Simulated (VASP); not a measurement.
# ZrS (Fm-3m) in VASP: a series of runs

The runs below take ZrS through single point, with PBEsol.

Program: VASP 6.6.1. These are calculated values, not measurements. Logs are shortened: lines on timing, memory, paths and dates and some standing lists are left out, and cuts for length are marked.

## 1. The cell of the first run

The structure is cubic, space group Fm-3m (No. 225). Conventional cell: a = 4.875 Å, b = 4.875 Å, c = 4.875 Å, α = 90.00°, β = 90.00°, γ = 90.00°. Within 3.2 Å of Zr (site symmetry m-3m) lie 6 S at 2.44 Å. Within 3.2 Å of S (site symmetry m-3m) lie 6 Zr at 2.44 Å.

## 2. Single point, PBEsol (14.48 Å³/atom)

INCAR reads:

```
  ALGO = Normal
  EDIFF = 1E-7
  ENCUT = 520
  GGA = PS
  ISIF = 2
  ISMEAR = 0
  LASPH = True
  LCHARG = False
  LREAL = False
  LWAVE = False
  NBANDS = 16
  NELM = 80
  PREC = Accurate
  SIGMA = 0.15
```

KPOINTS reads:

```
k-points
0
Gamma
  16 16 16
```

POSCAR reads:

```
ZrS
1.0
    0.0000000000      2.4374900284      2.4374900284
    2.4374900284      0.0000000000      2.4374900284
    2.4374900284      2.4374900284      0.0000000000
Zr S
1 1
Direct
    0.0000000000      0.0000000000      0.0000000000
    0.5000000000      0.5000000000      0.5000000000
```

Potentials or basis: VASP PAW PBE potentials, release 64 (Zr_sv, S).

On the command line:

```console
$ cat potpaw_PBE.64/Zr_sv/POTCAR potpaw_PBE.64/S/POTCAR > POTCAR
$ mpirun -np 1 vasp_std > vasp.out
```

OUTCAR:

```text
EDIFF = 1E-7
   ENCUT = 520
   GGA = PS
   ISIF = 2
   ISMEAR = 0
   LASPH = True
   LREAL = False
   NELM = 80
   PREC = Accurate

 ion  position               nearest neighbor table
   1  0.000  0.000  0.000-   2 2.44   2 2.44   2 2.44   2 2.44   2 2.44   2 2.44
   2  0.500  0.500  0.500-   1 2.44   1 2.44   1 2.44   1 2.44   1 2.44   1 2.44

  LATTYP: Found a face centered cubic cell.
 ALAT       =     4.8749800568

  Lattice vectors:

 A1 = (   0.0000000000,   2.4374900284,   2.4374900284)
 A2 = (   2.4374900284,   0.0000000000,   2.4374900284)
 A3 = (   2.4374900284,   2.4374900284,   0.0000000000)

Analysis of symmetry for initial positions (statically):
=====================================================================
 Subroutine PRICEL returns:
 Original cell was already a primitive cell.

 Routine SETGRP: Setting up the symmetry group for a
 face centered cubic supercell.

 Subroutine GETGRP returns: Found 48 space group operations
 (whereof 48 operations were pure point group operations)
 out of a pool of 48 trial point group operations.

The static configuration has the point symmetry O_h .

Analysis of symmetry for dynamics (positions and initial velocities):
=====================================================================
 Subroutine PRICEL returns:
 Original cell was already a primitive cell.

 Routine SETGRP: Setting up the symmetry group for a
 face centered cubic supercell.

 Subroutine GETGRP returns: Found 48 space group operations
 (whereof 48 operations were pure point group operations)
 out of a pool of 48 trial point group operations.

The dynamic configuration has the point symmetry O_h .

 Subroutine INISYM returns: Found 48 space group operations
 (whereof 48 operations are pure point group operations),
 and found     1 'primitive' translations

----------------------------------------------------------------------------------------

                                     Primitive cell

  volume of cell :      28.9640

  direct lattice vectors                    reciprocal lattice vectors
     0.000000000  2.437490028  2.437490028    -0.205129044  0.205129044  0.205129044
     2.437490028  0.000000000  2.437490028     0.205129044 -0.205129044  0.205129044
     2.437490028  2.437490028  0.000000000     0.205129044  0.205129044 -0.205129044

  length of vectors
     3.447131456  3.447131456  3.447131456     0.355293927  0.355293927  0.355293927

  position of ions in fractional coordinates (direct lattice)
     0.000000000  0.000000000  0.000000000
     0.500000000  0.500000000  0.500000000

  ion indices of the primitive-cell ions
   primitive index   ion index
                 1           1
                 2           2

----------------------------------------------------------------------------------------

 KPOINTS: k-points

Automatic generation of k-mesh.
 Grid dimensions read from file:
 generate k-points for:   16   16   16

 Generating k-lattice:

  Cartesian coordinates                     Fractional coordinates (reciprocal lattice)
    -0.012820565  0.012820565  0.012820565     0.062500000  0.000000000  0.000000000
     0.012820565 -0.012820565  0.012820565     0.000000000  0.062500000  0.000000000
     0.012820565  0.012820565 -0.012820565     0.000000000  0.000000000  0.062500000

  Length of vectors
     0.022205870  0.022205870  0.022205870

  Shift w.r.t. Gamma in fractional coordinates (k-lattice)
     0.000000000  0.000000000  0.000000000

 Subroutine IBZKPT returns following result:
 ===========================================

 Found    145 irreducible k-points:

 Following reciprocal coordinates:
            Coordinates               Weight
  0.000000  0.000000  0.000000      1.000000
  0.062500  0.000000  0.000000      8.000000
  0.125000  0.000000  0.000000      8.000000
  0.187500  0.000000  0.000000      8.000000
  0.250000  0.000000  0.000000      8.000000
  0.312500  0.000000  0.000000      8.000000
[... 16 lines left out ...]
 -0.125000  0.062500  0.000000     24.000000
 -0.062500  0.062500  0.000000     12.000000
 [... further k-points ...]
   k-points           NKPTS =    145   k-points in BZ     NKDIM =    145   number of bands    NBANDS=     16
   number of dos      NEDOS =    301   number of ions     NIONS =      2
   total plane-waves  NPLWV =  21952
   dimension x,y,z NGX =    28 NGY =   28 NGZ =   28
   dimension x,y,z NGXF=    56 NGYF=   56 NGZF=   56
   ions per type =               1   1
   NGX,Y,Z   is equivalent  to a cutoff of  13.50, 13.50, 13.50 a.u.
   NGXF,Y,Z  is equivalent  to a cutoff of  27.01, 27.01, 27.01 a.u.
 SYSTEM =  unknown system
   PREC   = accura    normal or accurate (medium, high low for compatibility)
   ISTART =      0    job   : 0-new  1-cont  2-samecut
   ICHARG =      2    charge: 1-file 2-atom 10-const
   ISPIN  =      1    spin polarized calculation?
   LNONCOLLINEAR =      F non collinear calculations
   LSORBIT =      F    spin-orbit coupling
   LASPH  =      T    aspherical Exc in radial PAW
   ENCUT  =  520.0 eV  38.22 Ry    6.18 a.u.   6.41  6.41  6.41*2*pi/ulx,y,z
   NELM   =     80;   NELMIN=  2; NELMDL= -5     # of ELM steps
   EDIFF  = 0.1E-06   stopping-criterion for ELM
   LREAL  =      F    real-space projection
   EDIFFG = 0.1E-05   stopping-criterion for IOM
   NSW    =      0    number of steps for IOM
   IBRION =     -1    ionic relax: 0-MD 1-quasi-New 2-CG
   NFREE  =      0    steps in history (QN), initial steepest desc. (CG)
   ISIF   =      2    stress and relaxation
   ISYM   =      2    0-nonsym 1-usesym 2-fastsym
   POTIM  = 0.5000    time-step for ionic-motion
   TEBEG  =    0.0;   TEEND  =   0.0 temperature during run
   PSTRESS=    0.0 pullay stress
   NELECT =      18.0000    total number of electrons
   NUPDOWN=      -1.0000    fix difference up-down
   EMIN   =  10.00;   EMAX   =-10.00  energy-range for DOS
   EFERMI =   0.00;   METHOD = LEGACY
   ISMEAR =     0;   SIGMA  =   0.15  broadening in eV -4-tet -1-fermi 0-gaus
   EFERMI_NEDOS =   21; number of points for ismear=-14 and -15
   IALGO  =     38    algorithm
   IMIX   =      4    mixing-type and parameters
     AMIX     =   0.40;   BMIX     =  1.00
     AMIX_MAG =   1.60;   BMIX_MAG =  1.00
  volume/ion in A,a.u.               =      14.48        97.73
  Fermi-wavevector in a.u.,A,eV,Ry     =   1.397053  2.640047 26.555260  1.951757
  Thomas-Fermi vector in A             =   2.520347
   LORBIT       =      0    0 simple, 1 ext, 2 COOP (PROOUT), +10 PAW based schemes
   GGA     = PS    functional components
   LHFCALC =     F    Hartree Fock is set to
   AEXX    =    0.0000 exact exchange contribution
   IVDW    =     0    specifies the selected vdW correction
   LEPSILON=     F    determine dielectric tensor
   LRPA    =     F    only Hartree local field effects (RPA)
 non-spin polarized calculation
 Gauss-broadening in eV      SIGMA  =   0.15
  energy-cutoff  :      520.00
  volume of cell :       28.96
 maximum number of plane-waves:       799
 NGX is ok and might be reduce to    28

 number of electron      17.9999999 magnetization

 Free energy of the ion-electron system (eV)
  ---------------------------------------------------
  ext. energy  EPLUGINS =         0.00000000
  ---------------------------------------------------
  free energy    TOTEN  =       -15.95411447 eV

  energy without entropy =      -15.94476077  energy(sigma->0) =      -15.94943762

 E-fermi :  13.5680     XC(G=0): -12.5602

 val. band max:       13.5502577641   @ k =   0.3125   0.1250   0.0625
 cond. band min:      13.5936300280   @ k =   0.1875   0.1250   0.0625
 fundamental gap:      0.0433722639
 Fermi energy:        13.5680339516

 k-point     1 :       0.0000    0.0000    0.0000
  band No.  band energies     occupation
      1     -35.8163      2.00000
      2     -13.8093      2.00000
      3     -13.8093      2.00000
      4     -13.8093      2.00000
      5      -3.2535      2.00000
      6      10.0942      2.00000
[... 8 lines left out ...]
     15      20.7102      0.00000
     16      28.2512      0.00000

 k-point     2 :       0.0625    0.0000    0.0000
  band No.  band energies     occupation
      1     -35.8133      2.00000
      2     -13.8458      2.00000
      3     -13.8120      2.00000
      4     -13.8120      2.00000
      5      -3.1709      2.00000
      6       9.6501      2.00000
[... 8 lines left out ...]
     15      20.9483      0.00000
     16      27.7973      0.00000

 k-point     3 :       0.1250    0.0000    0.0000
  band No.  band energies     occupation
      1     -35.8047      2.00000
      2     -13.9475      2.00000
      3     -13.8194      2.00000
      4     -13.8194      2.00000
      5      -2.9328      2.00000
      6       8.7529      2.00000
[... 8 lines left out ...]
     15      21.6078      0.00000
     16      26.7861      0.00000

 k-point     4 :       0.1875    0.0000    0.0000
  band No.  band energies     occupation
      1     -35.7917      2.00000
      2     -14.0947      2.00000
      3     -13.8304      2.00000
      4     -13.8304      2.00000
      5      -2.5662      2.00000
      6       7.7485      2.00000
[... 8 lines left out ...]
     15      22.4658      0.00000
     16      25.8966      0.00000
[... 324 lines left out ...]
 k-point    22 :      -0.1875    0.0625    0.0000
  band No.  band energies     occupation
      1     -35.7846      2.00000
      2     -14.1555      2.00000
      3     -13.8657      2.00000
      4     -13.8237      2.00000
      5      -2.3769      2.00000
      6       7.2348      2.00000
[... 8 lines left out ...]
     15      22.8385      0.00000
     16      24.6537      0.00000

 k-point    23 :      -0.1250    0.0625    0.0000
  band No.  band energies     occupation
      1     -35.7983      2.00000
      2     -14.0066      2.00000
      3     -13.8481      2.00000
      4     -13.8144      2.00000
      5      -2.7633      2.00000
      6       8.1442      2.00000
[... 8 lines left out ...]
     15      22.0635      0.00000
     16      25.7666      0.00000

 k-point    24 :      -0.0625    0.0625    0.0000
  band No.  band energies     occupation
      1     -35.8084      2.00000
      2     -13.8964      2.00000
      3     -13.8293      2.00000
      4     -13.8103      2.00000
      5      -3.0384      2.00000
      6       9.0064      2.00000
[... 8 lines left out ...]
     15      21.3262      0.00000
     16      26.9853      0.00000

 [... further k-points ...]

------------------------ aborting loop because EDIFF is reached ----------------------------------------

  FORCE on cell =-STRESS in cart. coord.  units (eV):
  Direction    XX          YY          ZZ          XY          YZ          ZX
  --------------------------------------------------------------------------------------
  -------------------------------------------------------------------------------------
  Total        6.8707620      6.8707620      6.8707620      0.0000000      0.0000000      0.0000000
  in kB      380.0641851    380.0641851    380.0641851      0.0000000      0.0000000      0.0000000
  external PRESSURE =     380.0641851 kB  Pullay stress =       0.0000000 kB

 VOLUME and BASIS-vectors are now :
 -----------------------------------------------------------------------------
  energy-cutoff  :      520.00
  volume of cell :       28.96
      direct lattice vectors                 reciprocal lattice vectors
     0.000000000  2.437490028  2.437490028    -0.205129044  0.205129044  0.205129044
     2.437490028  0.000000000  2.437490028     0.205129044 -0.205129044  0.205129044
     2.437490028  2.437490028  0.000000000     0.205129044  0.205129044 -0.205129044

 POSITION                                       TOTAL-FORCE (eV/Angst)
 -----------------------------------------------------------------------------------
      0.00000      0.00000      0.00000         0.000000     -0.000000     -0.000000
      2.43749      2.43749      2.43749         0.000000      0.000000      0.000000
 -----------------------------------------------------------------------------------
    total drift:                                0.000000      0.000000      0.000000

  FREE ENERGIE OF THE ION-ELECTRON SYSTEM (eV)
  ---------------------------------------------------
  free  energy   TOTEN  =       -15.9541144663 eV

  energy  without entropy=      -15.9447607742  energy(sigma->0) =      -15.94943762
```

Wall time 67 s (1 thread of Intel Xeon Platinum 8259CL at 2.50GHz (Skylake/Cascade Lake), shared host); peak memory 0.2 GiB.

What came out:

```yaml
Free_energy: -15.9541 eV
Pressure: 38.0 GPa
Band_gap_on_the_k_mesh: zero (bands 9 and 10 overlap by 3.98 eV)
```

Caveat: the cell stands under pressure; the PAW data sets were made with another functional, which shifts forces and pressure a little.

## 3. Single point, PBEsol (15.40 Å³/atom)

This run uses another cell than the first one, of 15.40 Å³/atom.

INCAR reads:

```
PREC = Accurate ; ENCUT = 520
EDIFF = 1E-6 ; ISMEAR = 0
SIGMA = 0.15 ; LREAL = F
LASPH = T ; NELM = 80
ALGO = Normal ; ISIF = 2
LWAVE = F ; LCHARG = F
GGA = PS ; NBANDS = 16
```

KPOINTS reads:

```
Automatic mesh
0
Gamma
  16 16 16
```

POSCAR reads:

```
ZrS
1.0
    0.0000000000      2.4880496332      2.4880496332
    2.4880496332      0.0000000000      2.4880496332
    2.4880496332      2.4880496332      0.0000000000
Zr S
1 1
Direct
    0.0000000000      0.0000000000      0.0000000000
    0.5000000000      0.5000000000      0.5000000000
```

Potentials or basis: VASP PAW PBE potentials, release 64 (Zr_sv, S).

On the command line:

```console
$ cat potpaw_PBE.64/Zr_sv/POTCAR potpaw_PBE.64/S/POTCAR > POTCAR
$ mpirun -np 1 vasp_std > vasp.out
```

Wall time 63 s (1 thread of Intel Xeon Platinum 8259CL at 2.50GHz (Skylake/Cascade Lake), shared host); peak memory 0.21 GiB.

The run converged. Its results:

```yaml
Free_energy: -16.2929 eV
Pressure: 21.6 GPa
Band_gap_on_the_k_mesh: zero (bands 9 and 10 overlap by 3.63 eV)
```

Levels at points of the mesh, in eV from the Fermi level:
| k point | band 6 | band 7 | band 8 | band 9 | band 10 | band 11 | band 12 | band 13 |
| --- | --- | --- | --- | --- | --- | --- | --- | --- |
| (0.00, 0.00, 0.00) | -3.51 | -3.51 | -3.51 | -1.76 | -1.76 | -1.76 | -0.89 | -0.89 |
| (0.50, 0.00, 0.00) | -8.85 | -6.62 | -6.62 | 1.88 | 1.88 | 2.02 | 2.39 | 6.21 |
| (0.50, 0.50, 0.00) | -6.43 | -4.49 | -4.49 | -4.28 | 0.59 | 3.03 | 3.03 | 3.60 |

Caveat: the cell stands under pressure; the PAW data sets were made with another functional, which shifts forces and pressure a little.

The gap in the log of VASP goes by the Fermi energy; the results here count the filled bands.